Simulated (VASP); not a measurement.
Here is a VASP 6.6.1 calculation.

POSCAR

```
Si16C17
1.0
    6.1879230256      0.0000000581      0.0000000000
   -3.0939615631      5.3588985078      0.0000000000
    0.0000000000      0.0000000000     10.1287833594
Si C
16 17
Direct
    0.3300099971      0.1557769020      0.9401658984
    0.1572818428      0.3255494443      0.4282720682
   -0.0041193766     -0.0097453809      0.6864411207
    0.0006752469      0.0038348691      0.1842336408
    0.3281388221      0.6641437012      0.9436946012
    0.1664220981      0.8329748720      0.4333633625
   -0.0035861665      0.4900243207      0.6888839909
    0.0001144208      0.5012489013      0.1853749318
    0.8318940124      0.1609075166      0.9366655070
    0.6690705854      0.3236388640      0.4265854244
    0.4987927954     -0.0145400100      0.6853929906
    0.5019491955      0.0046289241      0.1836338902
    0.8397789822      0.6655059775      0.9431223084
    0.6706820957      0.8444238540      0.4326406093
    0.4949218140      0.4875897111      0.7334493353
    0.5049545266      0.5095479198      0.1885650000
    0.3284233399      0.1459516023      0.7555099303
    0.1652422550      0.3364112378      0.2445415128
    0.0074830799      0.0016182017      0.4977246764
    0.0000011721     -0.0009106967      0.0004846707
    0.3203380778      0.6596931164      0.7611421122
    0.1661560960      0.8362651463      0.2467076265
    0.0006622653      0.4977435418      0.4992549566
   -0.0028562443      0.4933726620      0.0025929772
    0.8311710543      0.1561812853      0.7493811834
    0.6689538231      0.3368092331      0.2431144650
    0.4969867589      0.0019104167      0.4972197819
    0.4998729454     -0.0020685311      0.0003371370
    0.8457475667      0.6632103030      0.7589360584
    0.6733801808      0.8514553477      0.2425930521
    0.5086214565      0.5005439155      0.4523519560
    0.4997806151      0.4973183686      0.0000846272
    0.5502232831      0.6092012369      0.5768404629
```

Contents of INCAR.step1:

```
ALGO = Normal
EDIFF = 1E-5
ENCUT = 580
GGA = PE
GGA_COMPAT = False
ISMEAR = -1
LASPH = True
LCHARG = False
LREAL = Auto
LWAVE = True
NBANDS = 88
NELM = 120
PREC = Accurate
SIGMA = 0.01
```

File INCAR.step2:

```
ALGO = Normal
EDIFF = 1E-6
ENCUT = 580
GGA_COMPAT = False
ISIF = 2
ISMEAR = -1
ISTART = 1
LASPH = True
LCHARG = False
LMIXTAU = True
LREAL = Auto
LWAVE = False
METAGGA = R2SCAN
NBANDS = 88
NELM = 120
PREC = Accurate
SIGMA = 0.01
```

The input KPOINTS:

```
Automatic mesh
0
Gamma
  1 1 1
  0.25 0.25 0.25
```

Potentials or basis: VASP PAW PBE potentials, release 64 (Si, C).

Launch:

```console
$ cat potpaw_PBE.64/Si/POTCAR potpaw_PBE.64/C/POTCAR > POTCAR
$ cp INCAR.step1 INCAR
$ mpirun -np 1 vasp_std > vasp.out
$ cp INCAR.step2 INCAR
$ mpirun -np 1 vasp_std > vasp.out
```

Question: Predict the band gap on the k mesh.

Answer: 0.93 eV.

Question: Predict the pressure.

Answer: 2.6 GPa.

Forces in eV/Å, atoms in the order of the input:
```
Si  -0.087  0.030 -0.009
Si   0.460  0.020 -0.044
Si   0.097 -0.022 -0.057
Si  -0.123  0.133 -0.029
Si  -0.109  0.098 -0.035
Si   0.100  0.022 -0.009
Si   0.070 -0.083  0.029
Si  -0.033  0.025 -0.038
Si  -0.095  0.063  0.001
Si   0.110 -0.077  0.058
Si   0.044  0.075  0.107
Si  -0.065  0.061 -0.046
Si  -0.085  0.062 -0.126
Si   0.325 -0.204  0.099
Si   0.124  0.093 -0.252
Si  -0.172  0.037 -0.060
C   -0.239  0.171  0.005
C    0.127 -0.047 -0.036
C   -0.228  0.146  0.024
C    0.124 -0.098  0.051
C   -0.077  0.104  0.059
C    0.175 -0.077  0.012
C   -0.044  0.049 -0.036
C    0.076 -0.010 -0.009
C   -0.126  0.057 -0.015
C    0.216 -0.197  0.063
C   -0.124  0.064 -0.121
C    0.066 -0.062  0.066
C   -0.317 -0.100  0.209
C    0.187 -0.129  0.059
C   -0.828 -0.129  0.106
C    0.048 -0.048  0.046
C    0.401 -0.030 -0.072
```

Caveat: the k points lie up to 0.59 Å⁻¹ apart; the PAW data sets were made with another functional, which shifts forces and pressure a little.

The r2SCAN single point behind this (33 atoms in its input) took 23 min (wall time) on one MPI rank of Intel Xeon (Emerald Rapids). The host was shared with other jobs.
